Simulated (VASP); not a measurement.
Write the native input for VASP 6.6.1 that does the following.

```
Task                      : relaxation of the atoms
Functional                : PBEsol
Potentials or basis       : VASP PAW PBE potentials, release 64 (H, C, Ru_pv)
Cutoff                    : 520 eV
k mesh                    : 3 × 3 × 1
Occupations               : fermi-dirac, width 0.02 eV
Spin                      : no spin polarisation
Dipole correction         : no
Atoms held fixed (from 0) : [0, 1, 2, 3, 4, 5, 6, 7, 8, 9, 10, 11]
Further INCAR settings    : LREAL = Auto; ALGO = Normal; EDIFF = 1e-06; IBRION = 2; EDIFFG = -0.03; NSW = 80
```

The structure of H4RuC16 lies in POSCAR:

```
H4RuC16
1.0
    5.0487420000      0.0000000000      0.0000000000
    2.5243710000      4.3723390000      0.0000000000
    0.0000000000      0.0000000000     14.6764260000
H C Ru
4 16 1
Selective dynamics
Direct
    0.1666667000      0.1666667000      0.0681365000  F F F
    0.6666667000      0.1666667000      0.0681365000  F F F
    0.1666667000      0.6666667000      0.0681365000  F F F
    0.6666667000      0.6666667000      0.0681365000  F F F
    0.1666667000      0.1666667000      0.1430866000  F F F
    0.6666667000      0.1666667000      0.1430866000  F F F
    0.1666667000      0.6666667000      0.1430866000  F F F
    0.6666667000      0.6666667000      0.1430866000  F F F
   -0.1666667000      0.3333333000      0.1781963000  F F F
    0.3333333000      0.3333333000      0.1781963000  F F F
   -0.1666667000      0.8333333000      0.1781963000  F F F
    0.3333333000      0.8333333000      0.1781963000  F F F
   -0.1666667000      0.3333333000      0.2835255000  T T T
    0.3333333000      0.3333333000      0.2835255000  T T T
   -0.1666667000      0.8333333000      0.2835255000  T T T
    0.3333333000      0.8333333000      0.2835255000  T T T
    0.0000000000      0.0000000000      0.3186352000  T T T
    0.5000000000      0.0000000000      0.3186352000  T T T
    0.0000000000      0.5000000000      0.3186352000  T T T
    0.5000000000      0.5000000000      0.3186352000  T T T
    0.9385518000      0.2664187000      0.4487759000  T T T
```

These files were run (other wordings do the same):

INCAR

```
SYSTEM = H4RuC16
  PREC = Accurate
  ENCUT = 520
  EDIFF = 1E-6
  ISMEAR = -1
  SIGMA = 0.02
  LREAL = Auto
  LASPH = .True.
  NELM = 100
  ALGO = Normal
  ISIF = 2
  LWAVE = .False.
  LCHARG = .False.
  GGA = PS
  IBRION = 2
  NSW = 80
  EDIFFG = -0.03
```

KPOINTS

```
Automatic mesh
0
Gamma
  3 3 1
  0 0 0
```

Potentials or basis: VASP PAW PBE potentials, release 64 (H, C, Ru_pv).

Run with:

```sh
$ cat potpaw_PBE.64/H/POTCAR potpaw_PBE.64/C/POTCAR potpaw_PBE.64/Ru_pv/POTCAR > POTCAR
$ mpirun -np 1 vasp_std > vasp.out
```

It gave:

* Energy gained by relaxing: 110.4 meV/atom
* Ionic steps: 28
* Band gap on the k mesh: zero (bands 41 and 42 overlap by 0.36 eV)

Caveat: the k points lie up to 0.48 Å⁻¹ apart; there is no dipole correction, which matters where the two faces differ.

Run time: 84 min on 1 thread of Intel Xeon 8259CL, with other jobs on the host, peak memory 0.5 GiB.
